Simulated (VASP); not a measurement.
# BN in VASP: notebook

BN is run at these levels: PBE; tasks: single point.

Program: VASP 6.6.1. These are calculated values, not measurements. Logs are shortened: lines on timing, memory, paths and dates and some standing lists are left out, and cuts for length are marked.

### 1 The cell of the first run

The cell holds a wire or tube with vacuum around it, 4 atoms: a = 10.500 Å, b = 9.300 Å, c = 2.680 Å, α = 90.00°, β = 90.00°, γ = 90.00°.

### 2 Single point, PBE, collinear spin, ferromagnetic start

The input, INCAR:

```
SYSTEM = BN
PREC     = Accurate       ! precision mode
ENCUT    = 520            ! plane-wave cutoff, eV
EDIFF    = 1E-6           ! SCF threshold, eV
ISMEAR   = 0              ! smearing method
SIGMA    = 0.05           ! smearing width, eV
LREAL    = .False.        ! projectors in reciprocal space
LASPH    = .True.         ! aspherical terms in the spheres
NELM     = 150            ! most SCF steps
ALGO     = Normal         ! electronic algorithm
ISIF     = 2              ! what is computed and relaxed
LWAVE    = .False.        ! write WAVECAR
LCHARG   = .False.        ! write CHGCAR
ISPIN    = 2              ! spin polarisation
MAGMOM   = 0.5 0.5 0.5 0.5 ! initial moments
LORBIT   = 11             ! projections on sites
GGA      = PE             ! functional
NBANDS   = 20             ! bands
```

The input, KPOINTS:

```
Automatic mesh
0
Gamma
  1 1 23
  0 0 0
```

The input, POSCAR:

```
BN
1.0
   10.5000000000      0.0000000000      0.0000000000
    0.0000000000      9.3000000000      0.0000000000
    0.0000000000      0.0000000000      2.6799350967
B N
2 2
Direct
    0.4368866551      0.5000000000      0.0000000000
    0.5631133449      0.5000000000      0.5000000000
    0.4012004932      0.5000000000      0.5000000000
    0.5987995068      0.5000000000      0.0000000000
```

Potentials or basis: VASP PAW PBE potentials, release 64 (B, N).

Started as:

```bash
cat potpaw_PBE.64/B/POTCAR potpaw_PBE.64/N/POTCAR > POTCAR
mpirun -np 1 vasp_std > vasp.out
```

OUTCAR:

```text
SYSTEM = BN
   PREC = Accurate
   ENCUT = 520
   EDIFF = 1E-6
   ISMEAR = 0
   LREAL = .False.
   LASPH = .True.
   NELM = 150
   ISIF = 2
   ISPIN = 2
   LORBIT = 11
   GGA = PE

 ion  position               nearest neighbor table
   1  0.437  0.500  0.000-   3 1.39   3 1.39   4 1.70   2 1.88   2 1.88
   2  0.563  0.500  0.500-   4 1.39   4 1.39   3 1.70   1 1.88   1 1.88
   3  0.401  0.500  0.500-   1 1.39   1 1.39   2 1.70
   4  0.599  0.500  0.000-   2 1.39   2 1.39   1 1.70

  LATTYP: Found a simple orthorhombic cell.
 ALAT       =     2.6799350967
 B/A-ratio  =     3.4702332946
 C/A-ratio  =     3.9180053326

  Lattice vectors:

 A1 = (   0.0000000000,   0.0000000000,  -2.6799350967)
 A2 = (   0.0000000000,   9.3000000000,   0.0000000000)
 A3 = (  10.5000000000,   0.0000000000,   0.0000000000)

Analysis of symmetry for initial positions (statically):
=====================================================================
 Subroutine PRICEL returns:
 Original cell was already a primitive cell.

 Routine SETGRP: Setting up the symmetry group for a
 simple orthorhombic supercell.

 Subroutine GETGRP returns: Found  8 space group operations
 (whereof  4 operations were pure point group operations)
 out of a pool of  8 trial point group operations.

The static configuration has the point symmetry C_2v.
 The point group associated with its full space group is D_2h.

Analysis of symmetry for dynamics (positions and initial velocities):
=====================================================================
 Subroutine PRICEL returns:
 Original cell was already a primitive cell.

 Routine SETGRP: Setting up the symmetry group for a
 simple orthorhombic supercell.

 Subroutine GETGRP returns: Found  8 space group operations
 (whereof  4 operations were pure point group operations)
 out of a pool of  8 trial point group operations.

The dynamic configuration has the point symmetry C_2v.
 The point group associated with its full space group is D_2h.

Analysis of structural, dynamic, and magnetic symmetry:
=====================================================================
 Subroutine PRICEL returns:
 Original cell was already a primitive cell.

 Routine SETGRP: Setting up the symmetry group for a
 simple orthorhombic supercell.

 Subroutine GETGRP returns: Found  8 space group operations
 (whereof  4 operations were pure point group operations)
 out of a pool of  8 trial point group operations.

The overall configuration has the point symmetry C_2v.
 The point group associated with its full space group is D_2h.

 Subroutine INISYM returns: Found  8 space group operations
 (whereof  4 operations are pure point group operations),
 and found     1 'primitive' translations

----------------------------------------------------------------------------------------

                                     Primitive cell

  volume of cell :     261.6957

  direct lattice vectors                    reciprocal lattice vectors
    10.500000000  0.000000000  0.000000000     0.095238095  0.000000000  0.000000000
     0.000000000  9.300000000  0.000000000     0.000000000  0.107526882  0.000000000
     0.000000000  0.000000000  2.679935097     0.000000000  0.000000000  0.373143365

  length of vectors
    10.500000000  9.300000000  2.679935097     0.095238095  0.107526882  0.373143365

  position of ions in fractional coordinates (direct lattice)
     0.436886655  0.500000000  0.000000000
     0.563113345  0.500000000  0.500000000
     0.401200493  0.500000000  0.500000000
     0.598799507  0.500000000  0.000000000

  ion indices of the primitive-cell ions
   primitive index   ion index
                 1           1
                 2           2
                 3           3
                 4           4

----------------------------------------------------------------------------------------

 KPOINTS: Automatic mesh

Automatic generation of k-mesh.
 Grid dimensions read from file:
 generate k-points for:    1    1   23

 Generating k-lattice:

  Cartesian coordinates                     Fractional coordinates (reciprocal lattice)
[... 22 lines left out ...]
  0.000000  0.000000  0.217391      2.000000
  0.000000  0.000000  0.260870      2.000000
  0.000000  0.000000  0.304348      2.000000
  0.000000  0.000000  0.347826      2.000000
  0.000000  0.000000  0.391304      2.000000
  0.000000  0.000000  0.434783      2.000000
  0.000000  0.000000  0.478261      2.000000
   k-points           NKPTS =     12   k-points in BZ     NKDIM =     12   number of bands    NBANDS=     20
   number of dos      NEDOS =    301   number of ions     NIONS =      4
   total plane-waves  NPLWV = 112000
   dimension x,y,z NGX =    80 NGY =   70 NGZ =   20
   dimension x,y,z NGXF=   160 NGYF=  140 NGZF=   40
   ions per type =               2   2
   NGX,Y,Z   is equivalent  to a cutoff of  12.67, 12.51, 12.41 a.u.
   NGXF,Y,Z  is equivalent  to a cutoff of  25.33, 25.03, 24.81 a.u.
 SYSTEM =  BN
   PREC   = accura    normal or accurate (medium, high low for compatibility)
   ISTART =      0    job   : 0-new  1-cont  2-samecut
   ICHARG =      2    charge: 1-file 2-atom 10-const
   ISPIN  =      2    spin polarized calculation?
   LNONCOLLINEAR =      F non collinear calculations
   LSORBIT =      F    spin-orbit coupling
   LASPH  =      T    aspherical Exc in radial PAW
   ENCUT  =  520.0 eV  38.22 Ry    6.18 a.u.  19.52 17.29  4.98*2*pi/ulx,y,z
   NELM   =    150;   NELMIN=  2; NELMDL= -5     # of ELM steps
   EDIFF  = 0.1E-05   stopping-criterion for ELM
   LREAL  =      F    real-space projection
   EDIFFG = 0.1E-04   stopping-criterion for IOM
   NSW    =      0    number of steps for IOM
   IBRION =     -1    ionic relax: 0-MD 1-quasi-New 2-CG
   NFREE  =      0    steps in history (QN), initial steepest desc. (CG)
   ISIF   =      2    stress and relaxation
   ISYM   =      2    0-nonsym 1-usesym 2-fastsym
   POTIM  = 0.5000    time-step for ionic-motion
   TEBEG  =    0.0;   TEEND  =   0.0 temperature during run
   PSTRESS=    0.0 pullay stress
   NELECT =      16.0000    total number of electrons
   NUPDOWN=      -1.0000    fix difference up-down
   EMIN   =  10.00;   EMAX   =-10.00  energy-range for DOS
   EFERMI =   0.00;   METHOD = LEGACY
   ISMEAR =     0;   SIGMA  =   0.05  broadening in eV -4-tet -1-fermi 0-gaus
   EFERMI_NEDOS =   21; number of points for ismear=-14 and -15
   IALGO  =     38    algorithm
   IMIX   =      4    mixing-type and parameters
     AMIX     =   0.40;   BMIX     =  1.00
     AMIX_MAG =   1.60;   BMIX_MAG =  1.00
  volume/ion in A,a.u.               =      65.42       441.50
  Fermi-wavevector in a.u.,A,eV,Ry     =   0.644935  1.218751  5.659224  0.415941
  Thomas-Fermi vector in A             =   1.712426
   LORBIT       =     11    0 simple, 1 ext, 2 COOP (PROOUT), +10 PAW based schemes
   GGA     = PE    functional components
   LHFCALC =     F    Hartree Fock is set to
   AEXX    =    0.0000 exact exchange contribution
   IVDW    =     0    specifies the selected vdW correction
   LEPSILON=     F    determine dielectric tensor
   LRPA    =     F    only Hartree local field effects (RPA)
 spin polarized calculation
 Gauss-broadening in eV      SIGMA  =   0.05
  energy-cutoff  :      520.00
  volume of cell :      261.70
 maximum number of plane-waves:      7104
 NGX is ok and might be reduce to    80

 number of electron      15.9999996 magnetization      -0.0000062

 number of electron      15.9999996 magnetization       0.0000054

 Free energy of the ion-electron system (eV)
  ---------------------------------------------------
  ext. energy  EPLUGINS =         0.00000000
  ---------------------------------------------------
  free energy    TOTEN  =       -31.10316727 eV

  energy without entropy =      -31.10316727  energy(sigma->0) =      -31.10316727

 E-fermi :  -5.0710     XC(G=0):  -2.2920

 val. band max:       -5.3656173615   @ k =   0.0000   0.0000   0.2174
 cond. band min:      -1.8338901260   @ k =   0.0000   0.0000   0.4348
 fundamental gap:      3.5317272356
 Fermi energy:        -5.0710452097

 spin component 1

 k-point     1 :       0.0000    0.0000    0.0000
  band No.  band energies     occupation
      1     -23.4662      1.00000
      2     -19.8173      1.00000
      3     -12.8053      1.00000
      4     -11.4259      1.00000
      5     -10.6580      1.00000
      6     -10.1579      1.00000
[... 252 lines left out ...]
      6      -7.5228      1.00000
[... 12 lines left out ...]
     19       7.2572      0.00000
     20       7.4208      0.00000
 Fermi energy:        -5.0710452097

 spin component 2

 k-point     1 :       0.0000    0.0000    0.0000
  band No.  band energies     occupation
      1     -23.4662      1.00000
      2     -19.8173      1.00000
      3     -12.8053      1.00000
      4     -11.4259      1.00000
      5     -10.6580      1.00000
      6     -10.1579      1.00000
[... 265 lines left out ...]
     19       7.2463      0.00000
     20       7.4194      0.00000

------------------------ aborting loop because EDIFF is reached ----------------------------------------

  FORCE on cell =-STRESS in cart. coord.  units (eV):
  Direction    XX          YY          ZZ          XY          YZ          ZX
  --------------------------------------------------------------------------------------
  -------------------------------------------------------------------------------------
  Total        0.0272583     -0.0336564     -0.0339092      0.0000000      0.0000000      0.0000000
  in kB        0.1668830     -0.2060542     -0.2076020      0.0000000      0.0000000      0.0000000
  external PRESSURE =      -0.0822577 kB  Pullay stress =       0.0000000 kB

 VOLUME and BASIS-vectors are now :
 -----------------------------------------------------------------------------
  energy-cutoff  :      520.00
  volume of cell :      261.70
      direct lattice vectors                 reciprocal lattice vectors
    10.500000000  0.000000000  0.000000000     0.095238095  0.000000000  0.000000000
     0.000000000  9.300000000  0.000000000     0.000000000  0.107526882  0.000000000
     0.000000000  0.000000000  2.679935097     0.000000000  0.000000000  0.373143365

 POSITION                                       TOTAL-FORCE (eV/Angst)
 -----------------------------------------------------------------------------------
      4.58731      4.65000      0.00000        -0.053026      0.000000      0.000000
      5.91269      4.65000      1.33997         0.053026      0.000000      0.000000
      4.21261      4.65000      1.33997         0.002814      0.000000      0.000000
      6.28739      4.65000      0.00000        -0.002814      0.000000      0.000000
 -----------------------------------------------------------------------------------
    total drift:                                0.000000     -0.000000      0.000000

  FREE ENERGIE OF THE ION-ELECTRON SYSTEM (eV)
  ---------------------------------------------------
  free  energy   TOTEN  =       -31.1031672695 eV

  energy  without entropy=      -31.1031672695  energy(sigma->0) =      -31.10316727

 total charge

# of ion       s       p       d       tot
------------------------------------------
    1        0.709   1.362   0.000   2.072
    2        0.709   1.362   0.000   2.072
    3        1.242   2.712   0.000   3.954
    4        1.242   2.712   0.000   3.954
--------------------------------------------------
tot          3.904   8.148   0.000  12.052

 magnetization (x)

# of ion       s       p       d       tot
------------------------------------------
    1       -0.000  -0.000   0.000  -0.000
    2       -0.000  -0.000   0.000  -0.000
    3        0.000  -0.000   0.000  -0.000
    4        0.000  -0.000   0.000  -0.000
--------------------------------------------------
tot          0.000  -0.000   0.000  -0.000
```

Wall time 2.1 min (1 thread of Intel Xeon Platinum 8259CL at 2.50GHz (Skylake/Cascade Lake), shared host); peak memory 0.45 GiB.

What came out:

```
Free energy                                           : -31.1032 eV
Largest force                                         : 0.053 eV/Å
Band gap on the k mesh                                : 3.53 eV (least direct gap 4.08 eV)
Net moment                                            : 0.00 μB per cell
Valence electrons inside the program's atomic spheres : B 2.07; N 3.95
```

Forces in eV/Å, atoms in the order of the input:
```
B   -0.053  0.000  0.000
B    0.053  0.000  0.000
N    0.003  0.000  0.000
N   -0.003  0.000  0.000
```

### 3 Single point, PBE, collinear spin, ferromagnetic start

This run uses another cell than the first one.

The input, INCAR:

```
SYSTEM = BN
PREC = Accurate
ENCUT = 520
EDIFF = 1E-6
ISMEAR = 0
SIGMA = 0.05
LREAL = .False.
LASPH = .True.
NELM = 150
ALGO = Normal
ISIF = 2
LWAVE = .False.
LCHARG = .False.
ISPIN = 2
MAGMOM = 0.5 0.5 0.5 0.5
LORBIT = 11
GGA = PE
NBANDS = 20
```

The input, KPOINTS:

```
regular mesh
0
Gamma
  1 1 23
  0 0 0
```

The input, POSCAR:

```
BN
1.0
   10.5000000000      0.0000000000      0.0000000000
    0.0000000000      9.3000000000      0.0000000000
    0.0000000000      0.0000000000      2.8251717357
B N
2 2
Direct
    0.4293707066      0.5000000000      0.0000000000
    0.5706292934      0.5000000000      0.5000000000
    0.4293707066      0.5000000000      0.5000000000
    0.5706292934      0.5000000000      0.0000000000
```

Potentials or basis: VASP PAW PBE potentials, release 64 (B, N).

Started as:

```bash
cat potpaw_PBE.64/B/POTCAR potpaw_PBE.64/N/POTCAR > POTCAR
mpirun -np 1 vasp_std > vasp.out
```

OUTCAR:

```text
SYSTEM = BN
   PREC = Accurate
   ENCUT = 520
   EDIFF = 1E-6
   ISMEAR = 0
   LREAL = .False.
   LASPH = .True.
   NELM = 150
   ISIF = 2
   ISPIN = 2
   LORBIT = 11
   GGA = PE

 ion  position               nearest neighbor table
   1  0.429  0.500  0.000-   3 1.41   3 1.41   4 1.48   2 2.05   2 2.05
   2  0.571  0.500  0.500-   4 1.41   4 1.41   3 1.48   1 2.05   1 2.05
   3  0.429  0.500  0.500-   1 1.41   1 1.41   2 1.48
   4  0.571  0.500  0.000-   2 1.41   2 1.41   1 1.48

  LATTYP: Found a simple orthorhombic cell.
 ALAT       =     2.8251717357
 B/A-ratio  =     3.2918352830
 C/A-ratio  =     3.7165882227

  Lattice vectors:

 A1 = (   0.0000000000,   0.0000000000,  -2.8251717357)
 A2 = (   0.0000000000,   9.3000000000,   0.0000000000)
 A3 = (  10.5000000000,   0.0000000000,   0.0000000000)

Analysis of symmetry for initial positions (statically):
=====================================================================
 Subroutine PRICEL returns:
 Original cell was already a primitive cell.

[... 747 lines left out ...]
  Direction    XX          YY          ZZ          XY          YZ          ZX
  --------------------------------------------------------------------------------------
  -------------------------------------------------------------------------------------
  Total        6.9063678     -0.0424405      7.5962548      0.0000000      0.0000000      0.0000000
  in kB       40.1091249     -0.2464755     44.1156826      0.0000000      0.0000000      0.0000000
  external PRESSURE =      27.9927773 kB  Pullay stress =       0.0000000 kB

 VOLUME and BASIS-vectors are now :
 -----------------------------------------------------------------------------
  energy-cutoff  :      520.00
  volume of cell :      275.88
      direct lattice vectors                 reciprocal lattice vectors
    10.500000000  0.000000000  0.000000000     0.095238095  0.000000000  0.000000000
     0.000000000  9.300000000  0.000000000     0.000000000  0.107526882  0.000000000
     0.000000000  0.000000000  2.825171736     0.000000000  0.000000000  0.353960783

 POSITION                                       TOTAL-FORCE (eV/Angst)
 -----------------------------------------------------------------------------------
      4.50839      4.65000      0.00000         1.289759      0.000000      0.000000
      5.99161      4.65000      1.41259        -1.289759      0.000000      0.000000
      4.50839      4.65000      1.41259        -5.977342      0.000000      0.000000
      5.99161      4.65000      0.00000         5.977342      0.000000      0.000000
 -----------------------------------------------------------------------------------
    total drift:                                0.000000      0.000000     -0.000000

  FREE ENERGIE OF THE ION-ELECTRON SYSTEM (eV)
  ---------------------------------------------------
  free  energy   TOTEN  =       -29.5175498362 eV

  energy  without entropy=      -29.5175498362  energy(sigma->0) =      -29.51754984

 total charge

# of ion       s       p       d       tot
------------------------------------------
    1        0.737   1.379   0.000   2.116
    2        0.737   1.379   0.000   2.116
    3        1.251   2.775   0.000   4.026
    4        1.251   2.775   0.000   4.026
--------------------------------------------------
tot          3.976   8.308   0.000  12.284

 magnetization (x)

# of ion       s       p       d       tot
------------------------------------------
    1        0.000   0.000   0.000   0.000
    2        0.000   0.000   0.000   0.000
    3       -0.000   0.000   0.000   0.000
    4       -0.000   0.000   0.000   0.000
--------------------------------------------------
tot          0.000   0.000   0.000   0.000
```

OSZICAR:

```text
N       E                     dE             d eps       ncg     rms          rms(c)
DAV:   1     0.133136831908E+03    0.13314E+03   -0.51712E+03   976   0.535E+02
DAV:   2    -0.124630550249E+02   -0.14560E+03   -0.12682E+03  1560   0.138E+02
DAV:   3    -0.339967108933E+02   -0.21534E+02   -0.21211E+02  1324   0.649E+01
DAV:   4    -0.344964501246E+02   -0.49974E+00   -0.49869E+00  1284   0.131E+01
[... 12 lines left out ...]
DAV:  17    -0.295170169169E+02   -0.61544E-03   -0.38761E-05  1160   0.317E-02    0.770E-03
DAV:  18    -0.295173754275E+02   -0.35851E-03   -0.33659E-05  1060   0.248E-02    0.415E-03
DAV:  19    -0.295174851565E+02   -0.10973E-03   -0.10186E-05  1008   0.162E-02    0.233E-03
DAV:  20    -0.295175489254E+02   -0.63769E-04   -0.35726E-06   988   0.853E-03    0.132E-03
DAV:  21    -0.295175498362E+02   -0.91079E-06   -0.13338E-06  1076   0.499E-03
   1 F= -.29517550E+02 E0= -.29517550E+02  d E =-.911541E-15  mag=     0.0000
```

stdout:

```text
POSCAR found type information on POSCAR B N
 POSCAR found :  2 types and       4 ions
 scaLAPACK will be used
 LDA part: xc-table for (Slater+PW92), standard interpolation
 POSCAR, INCAR and KPOINTS ok, starting setup
 FFT: planning ... GRIDC
 FFT: planning ... GRID_SOFT
 FFT: planning ... GRID
 WAVECAR not read
 entering main loop
```

It took 2.2 min on 1 thread of Intel Xeon Platinum 8259CL at 2.50GHz (Skylake/Cascade Lake), shared host; peak memory 0.52 GiB.

Results:

```yaml
Free_energy: -29.5175 eV
Largest_force: 5.977 eV/Å
Band_gap_on_the_k_mesh: 3.69 eV (least direct gap 3.94 eV)
Net_moment: 0.00 μB per cell
Valence_electrons_inside_the_program's_atomic_spheres: B 2.12; N 4.03
```

Forces in eV/Å, atoms in the order of the input:
```
B    1.290  0.000  0.000
B   -1.290  0.000  0.000
N   -5.977  0.000  0.000
N    5.977  0.000  0.000
```

Levels at points of the mesh, in eV from the valence-band top:
Spin up:
```csv
k point,band 4,band 5,band 6,band 7,band 8,band 9,band 10,band 11,band 12,band 13
"(0.00, 0.00, 0.00)",-5.71,-5.57,-4.42,-1.30,-0.78,4.62,5.72,6.16,6.41,6.80
```
Spin down:
| k point | band 6 | band 7 | band 8 | band 9 | band 10 | band 11 |
| --- | --- | --- | --- | --- | --- | --- |
| (0.00, 0.00, 0.00) | -4.42 | -1.30 | -0.78 | 4.62 | 5.73 | 6.17 |
